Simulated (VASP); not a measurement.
# NaH2 (P-6m2) in VASP: single point with PBE

Aim: the single point of NaH2 with PBE.

Everything below comes from runs of VASP 6.6.1. Logs are shortened: lines on timing, memory, paths and dates and some standing lists are left out, and cuts for length are marked.

## (1) The cell of the first run

It takes space group P-6m2 (No. 187, hexagonal). The conventional cell has a = 2.722 Å, b = 2.722 Å, c = 12.147 Å, α = 90.00°, β = 90.00°, γ = 120.00°. Na (site symmetry 3m) has 6 H at 2.48 to 2.53 Å and 6 Na at 2.72 Å within 3.3 Å. Within 3.3 Å of H (site symmetry 3m) lie 3 Na at 2.53 Å and 9 H at 2.68 to 2.72 Å. Within 3.5 Å of H (site symmetry -6m2) lie 12 H at 2.68 to 2.72 Å. Within 3.3 Å of H (site symmetry -6m2) lie 6 Na at 2.48 Å and 6 H at 2.72 Å.

The cell was generated, and may not be a known phase.

## (2) Single point, PBE

File INCAR:

```
ALGO = Normal ; EDIFF = 1E-6
ENCUT = 500 ; GGA = PE
GGA_COMPAT = F ; ISIF = 2
ISMEAR = 0 ; LASPH = T
LCHARG = T ; LELF = T
LREAL = F ; LVHAR = T
LWAVE = F ; NBANDS = 18
NELM = 120 ; PREC = Accurate
SIGMA = 0.1
```

File KPOINTS:

```
k-points
0
Gamma
  9 9 2
```

File POSCAR:

```
NaH2
1.0
    2.7220851900      0.0000000000      0.0000000000
   -1.3610426000      2.3573949300      0.0000000000
    0.0000000000      0.0000000000     12.1473635500
Na H
2 4
Direct
    0.6666666700      0.3333333300      0.3420205300
    0.6666666700      0.3333333300      0.6579794700
    0.0000000000      0.0000000000      0.8212035700
    0.6666666700      0.3333333300      0.0000000000
    0.0000000000      0.0000000000      0.1787964300
    0.0000000000      0.0000000000      0.5000000000
```

Potentials or basis: VASP PAW PBE potentials, release 64 (Na_pv, H).

The run is started by

```bash
$ cat potpaw_PBE.64/Na_pv/POTCAR potpaw_PBE.64/H/POTCAR > POTCAR
$ mpirun -np 1 vasp_std > vasp.out
```

OUTCAR:

```text
EDIFF = 1E-6
   ENCUT = 500
   GGA = PE
   ISIF = 2
   ISMEAR = 0
   LASPH = T
   LREAL = F
   NELM = 120
   PREC = Accurate

 ion  position               nearest neighbor table
   1  0.667  0.333  0.342-
   2  0.667  0.333  0.658-
   3  0.000  0.000  0.821-
   4  0.667  0.333  0.000-
   5  0.000  0.000  0.179-
   6  0.000  0.000  0.500-

  LATTYP: Found a hexagonal cell.
 ALAT       =     2.7220851900
 C/A-ratio  =     4.4625214503

  Lattice vectors:

 A1 = (   2.7220851900,   0.0000000000,   0.0000000000)
 A2 = (  -1.3610426000,   2.3573949300,   0.0000000000)
 A3 = (   0.0000000000,   0.0000000000,  12.1473635500)

Analysis of symmetry for initial positions (statically):
=====================================================================
 Subroutine PRICEL returns:
 Original cell was already a primitive cell.

 Routine SETGRP: Setting up the symmetry group for a
 hexagonal supercell.

 Subroutine GETGRP returns: Found 12 space group operations
 (whereof 12 operations were pure point group operations)
 out of a pool of 24 trial point group operations.

The static configuration has the point symmetry D_3h.

Analysis of symmetry for dynamics (positions and initial velocities):
=====================================================================
 Subroutine PRICEL returns:
 Original cell was already a primitive cell.

 Routine SETGRP: Setting up the symmetry group for a
 hexagonal supercell.

 Subroutine GETGRP returns: Found 12 space group operations
 (whereof 12 operations were pure point group operations)
 out of a pool of 24 trial point group operations.

The dynamic configuration has the point symmetry D_3h.

 Subroutine INISYM returns: Found 12 space group operations
 (whereof 12 operations are pure point group operations),
 and found     1 'primitive' translations

----------------------------------------------------------------------------------------

                                     Primitive cell

  volume of cell :      77.9500

  direct lattice vectors                    reciprocal lattice vectors
     2.722085190  0.000000000  0.000000000     0.367365431  0.212098531  0.000000000
    -1.361042600  2.357394930  0.000000000     0.000000000  0.424197061  0.000000000
     0.000000000  0.000000000 12.147363550     0.000000000  0.000000000  0.082322390

  length of vectors
     2.722085190  2.722085196 12.147363550     0.424197062  0.424197061  0.082322390

  position of ions in fractional coordinates (direct lattice)
     0.666666670  0.333333330  0.342020530
     0.666666670  0.333333330  0.657979470
     0.000000000  0.000000000  0.821203570
     0.666666670  0.333333330  0.000000000
     0.000000000  0.000000000  0.178796430
     0.000000000  0.000000000  0.500000000

  ion indices of the primitive-cell ions
   primitive index   ion index
                 1           1
                 2           2
                 3           3
                 4           4
                 5           5
                 6           6

----------------------------------------------------------------------------------------

 KPOINTS: k-points

Automatic generation of k-mesh.
 Grid dimensions read from file:
 generate k-points for:    9    9    2

 Generating k-lattice:

  Cartesian coordinates                     Fractional coordinates (reciprocal lattice)
     0.040818381  0.023566503  0.000000000     0.111111111  0.000000000  0.000000000
     0.000000000  0.047133007  0.000000000     0.000000000  0.111111111  0.000000000
     0.000000000  0.000000000  0.041161195     0.000000000  0.000000000  0.500000000

  Length of vectors
     0.047133007  0.047133007  0.041161195

  Shift w.r.t. Gamma in fractional coordinates (k-lattice)
     0.000000000  0.000000000  0.000000000

 Subroutine IBZKPT returns following result:
 ===========================================

 Found     24 irreducible k-points:

 Following reciprocal coordinates:
            Coordinates               Weight
  0.000000  0.000000  0.000000      1.000000
  0.111111 -0.000000  0.000000      6.000000
  0.222222 -0.000000  0.000000      6.000000
  0.333333  0.000000  0.000000      6.000000
  0.444444 -0.000000  0.000000      6.000000
  0.111111  0.111111  0.000000      6.000000
[... 16 lines left out ...]
  0.333333  0.222222  0.500000     12.000000
  0.333333  0.333333  0.500000      2.000000
   k-points           NKPTS =     24   k-points in BZ     NKDIM =     24   number of bands    NBANDS=     18
   number of dos      NEDOS =    301   number of ions     NIONS =      6
   total plane-waves  NPLWV =  36000
   dimension x,y,z NGX =    20 NGY =   20 NGZ =   90
   dimension x,y,z NGXF=    40 NGYF=   40 NGZF=  180
   ions per type =               2   4
   NGX,Y,Z   is equivalent  to a cutoff of  12.21, 12.21, 12.32 a.u.
   NGXF,Y,Z  is equivalent  to a cutoff of  24.43, 24.43, 24.63 a.u.
 SYSTEM =  unknown system
   PREC   = accura    normal or accurate (medium, high low for compatibility)
   ISTART =      0    job   : 0-new  1-cont  2-samecut
   ICHARG =      2    charge: 1-file 2-atom 10-const
   ISPIN  =      1    spin polarized calculation?
   LNONCOLLINEAR =      F non collinear calculations
   LSORBIT =      F    spin-orbit coupling
   LASPH  =      T    aspherical Exc in radial PAW
   ENCUT  =  500.0 eV  36.75 Ry    6.06 a.u.   4.96  4.96 22.15*2*pi/ulx,y,z
   NELM   =    120;   NELMIN=  2; NELMDL= -5     # of ELM steps
   EDIFF  = 0.1E-05   stopping-criterion for ELM
   LREAL  =      F    real-space projection
   EDIFFG = 0.1E-04   stopping-criterion for IOM
   NSW    =      0    number of steps for IOM
   IBRION =     -1    ionic relax: 0-MD 1-quasi-New 2-CG
   NFREE  =      0    steps in history (QN), initial steepest desc. (CG)
   ISIF   =      2    stress and relaxation
   ISYM   =      2    0-nonsym 1-usesym 2-fastsym
   POTIM  = 0.5000    time-step for ionic-motion
   TEBEG  =    0.0;   TEEND  =   0.0 temperature during run
   PSTRESS=    0.0 pullay stress
   NELECT =      18.0000    total number of electrons
   NUPDOWN=      -1.0000    fix difference up-down
   EMIN   =  10.00;   EMAX   =-10.00  energy-range for DOS
   EFERMI =   0.00;   METHOD = LEGACY
   ISMEAR =     0;   SIGMA  =   0.10  broadening in eV -4-tet -1-fermi 0-gaus
   EFERMI_NEDOS =   21; number of points for ismear=-14 and -15
   IALGO  =     38    algorithm
   IMIX   =      4    mixing-type and parameters
     AMIX     =   0.40;   BMIX     =  1.00
     AMIX_MAG =   1.60;   BMIX_MAG =  1.00
  volume/ion in A,a.u.               =      12.99        87.67
  Fermi-wavevector in a.u.,A,eV,Ry     =   1.004370  1.897984 13.724995  1.008759
  Thomas-Fermi vector in A             =   2.136981
   LORBIT       =      0    0 simple, 1 ext, 2 COOP (PROOUT), +10 PAW based schemes
   GGA     = PE    functional components
   LHFCALC =     F    Hartree Fock is set to
   AEXX    =    0.0000 exact exchange contribution
   IVDW    =     0    specifies the selected vdW correction
   LEPSILON=     F    determine dielectric tensor
   LRPA    =     F    only Hartree local field effects (RPA)
 non-spin polarized calculation
 Gauss-broadening in eV      SIGMA  =   0.10
  energy-cutoff  :      500.00
  volume of cell :       77.95
 maximum number of plane-waves:      2028
 NGX is ok and might be reduce to    20
   NGX =  9   NGY =  9   NGZ = 45

 number of electron      18.0000019 magnetization

 Free energy of the ion-electron system (eV)
  ---------------------------------------------------
  ext. energy  EPLUGINS =         0.00000000
  ---------------------------------------------------
  free energy    TOTEN  =        -9.40432427 eV

  energy without entropy =       -9.39149785  energy(sigma->0) =       -9.39791106

 E-fermi :  -1.0687     XC(G=0):  -7.6013

 val. band max:       -1.0770234083   @ k =   0.3333   0.2222   0.5000
 cond. band min:      -1.0164452224   @ k =   0.3333   0.0000   0.5000
 fundamental gap:      0.0605781859
 Fermi energy:        -1.0687315223

 k-point     1 :       0.0000    0.0000    0.0000
  band No.  band energies     occupation
      1     -25.6167      2.00000
      2     -25.6056      2.00000
      3     -25.6045      2.00000
      4     -25.6045      2.00000
      5     -25.6043      2.00000
      6     -25.6043      2.00000
[... 10 lines left out ...]
     17      15.5443      0.00000
     18      15.6727      0.00000

 k-point     2 :       0.1111   -0.0000    0.0000
  band No.  band energies     occupation
      1     -25.6621      2.00000
      2     -25.6617      2.00000
      3     -25.6164      2.00000
      4     -25.6162      2.00000
      5     -25.6062      2.00000
      6     -25.5957      2.00000
[... 10 lines left out ...]
     17      14.1080      0.00000
     18      14.4087      0.00000

 k-point     3 :       0.2222   -0.0000    0.0000
  band No.  band energies     occupation
      1     -25.8055      2.00000
      2     -25.8045      2.00000
      3     -25.6465      2.00000
      4     -25.6462      2.00000
      5     -25.5797      2.00000
      6     -25.5707      2.00000
[... 10 lines left out ...]
     17      11.7088      0.00000
     18      12.1673      0.00000

 k-point     4 :       0.3333    0.0000    0.0000
  band No.  band energies     occupation
      1     -25.9643      2.00000
      2     -25.9628      2.00000
      3     -25.6805      2.00000
      4     -25.6801      2.00000
      5     -25.5495      2.00000
      6     -25.5422      2.00000
[... 375 lines left out ...]
      4     -25.7593      2.00000
      5     -25.5364      2.00000
      6     -25.5298      2.00000
[... 10 lines left out ...]
     17       9.1321      0.00000
     18       9.8846      0.00000

 k-point    23 :       0.3333    0.2222    0.5000
  band No.  band energies     occupation
      1     -26.0033      2.00000
      2     -26.0018      2.00000
      3     -25.8218      2.00000
      4     -25.8210      2.00000
      5     -25.5214      2.00000
      6     -25.5156      2.00000
[... 10 lines left out ...]
     17       8.1298      0.00000
     18       8.7117      0.00000

 k-point    24 :       0.3333    0.3333    0.5000
  band No.  band energies     occupation
      1     -25.9310      2.00000
      2     -25.9297      2.00000
      3     -25.9276      2.00000
      4     -25.9267      2.00000
      5     -25.5162      2.00000
      6     -25.5107      2.00000
[... 10 lines left out ...]
     17       7.8915      0.00000
     18       7.9378      0.00000

------------------------ aborting loop because EDIFF is reached ----------------------------------------

  FORCE on cell =-STRESS in cart. coord.  units (eV):
  Direction    XX          YY          ZZ          XY          YZ          ZX
  --------------------------------------------------------------------------------------
  -------------------------------------------------------------------------------------
  Total        4.1213610      4.1213611     -8.7626873     -0.0000000      0.0000000      0.0000000
  in kB       84.7100925     84.7100928   -180.1075055     -0.0000002      0.0000000      0.0000000
  external PRESSURE =      -3.5624400 kB  Pullay stress =       0.0000000 kB

 VOLUME and BASIS-vectors are now :
 -----------------------------------------------------------------------------
  energy-cutoff  :      500.00
  volume of cell :       77.95
      direct lattice vectors                 reciprocal lattice vectors
     2.722085190  0.000000000  0.000000000     0.367365431  0.212098531  0.000000000
    -1.361042600  2.357394930  0.000000000     0.000000000  0.424197061  0.000000000
     0.000000000  0.000000000 12.147363550     0.000000000  0.000000000  0.082322390

 POSITION                                       TOTAL-FORCE (eV/Angst)
 -----------------------------------------------------------------------------------
      1.36104      0.78580      4.15465        -0.000000      0.000000      0.090363
      1.36104      0.78580      7.99272        -0.000000     -0.000000     -0.090363
      0.00000      0.00000      9.97546         0.000000     -0.000000     -0.691952
      1.36104      0.78580      0.00000         0.000000     -0.000000      0.000000
      0.00000      0.00000      2.17191         0.000000     -0.000000      0.691952
      0.00000      0.00000      6.07368         0.000000     -0.000000      0.000000
 -----------------------------------------------------------------------------------
    total drift:                               -0.000008      0.000005      0.000000

  FREE ENERGIE OF THE ION-ELECTRON SYSTEM (eV)
  ---------------------------------------------------
  free  energy   TOTEN  =        -9.4043242732 eV

  energy  without entropy=       -9.3914978470  energy(sigma->0) =       -9.39791106
```

Run time: 22 s. Hardware: 1 thread of Intel Xeon 8481C, shared host; peak memory 0.18 GiB.

What came out:

* Free energy: -9.4043 eV
* Pressure: -0.4 GPa
* Largest force: 0.692 eV/Å
* Band gap on the k mesh: zero (bands 9 and 10 overlap by 2.81 eV)

Forces in eV/Å, atoms in the order of the input:
```
Na   0.000  0.000  0.090
Na   0.000  0.000 -0.090
H    0.000  0.000 -0.692
H    0.000  0.000  0.000
H    0.000  0.000  0.692
H    0.000  0.000  0.000
```

Caveat: the stress differs along the axes, from -18 to 8 GPa.

The gap in the log of VASP goes by the Fermi energy; the results here count the filled bands.